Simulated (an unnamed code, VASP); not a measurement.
## One calculation of Si3Ru4, two programs

```
CELL_PARAMETERS angstrom
4.82222 0.00000 0.00000
-2.41111 4.17617 0.00000
0.00000 0.00000 4.63619
ATOMIC_POSITIONS crystal
Si 0.00000 0.50000 0.00000
Si 0.50000 0.00000 0.00000
Si 0.50000 0.50000 0.00000
Ru 0.00000 0.00000 0.25496
Ru 0.00000 0.00000 0.74504
Ru 0.33333 0.66667 0.50000
Ru 0.66667 0.33333 0.50000
```

Change from the starting cell: species swapped into the Zr4Al3 type (P6/mmm, No. 191).

Alike in both runs: functional PBE; k mesh 4 × 4 × 3; occupations gaussian, width 0.2 eV; no spin polarisation.

The unnamed code relaxed the structure, and its values are those at the end. VASP's run is a single point on that final structure, the one shown.

|  | VASP | unnamed code |
| --- | --- | --- |
| version | VASP 6.6.1 | unnamed code |
| potentials or method | VASP PAW PBE potentials, release 64 (Si, Ru_pv), cutoff 500 eV | scalar-relativistic, plane waves, PAW |
| valence electrons in the cell | 68 | 76 |

|  | VASP | unnamed code | unnamed code less VASP |
| --- | --- | --- | --- |
| gap on the k mesh at the Fermi level (eV) | none | none | - |
| pressure (GPa) | 0.0 | 0.0 | -0.02 |
| rms of the force components (eV/Å) | 0.005 | 0.001 | -0.0036 |

A gap of «none» marks a metal or a gap that the smearing closes. VASP's potentials hold 68 valence electrons a cell and the unnamed code's 76, so a difference there can come from the potentials and not from the codes.

The k mesh is coarse, so the values compare programs but aren't converged.

Time and hardware:

|  | unnamed code | VASP |
| --- | --- | --- |
| wall time | 9.4 s | not given |
| run on | 1 thread | 1 core |
| processor | Intel Xeon Gold 6455B (Sapphire Rapids) | Intel Xeon Platinum 8259CL (Skylake/Cascade Lake) |
| launch command | `dft run input.yaml --threads 1 --pin off --max-ram 2560MiB --backend cpu --events-out ev --progress --plain --runs-dir out` | `mpirun -np 1 vasp_std > vasp.out` |

Each run was timed once on a shared host, so it is rough. The unnamed code's time covers its whole relaxation, of 6 steps. The unnamed code was a development build. These times show the scale of the cost.
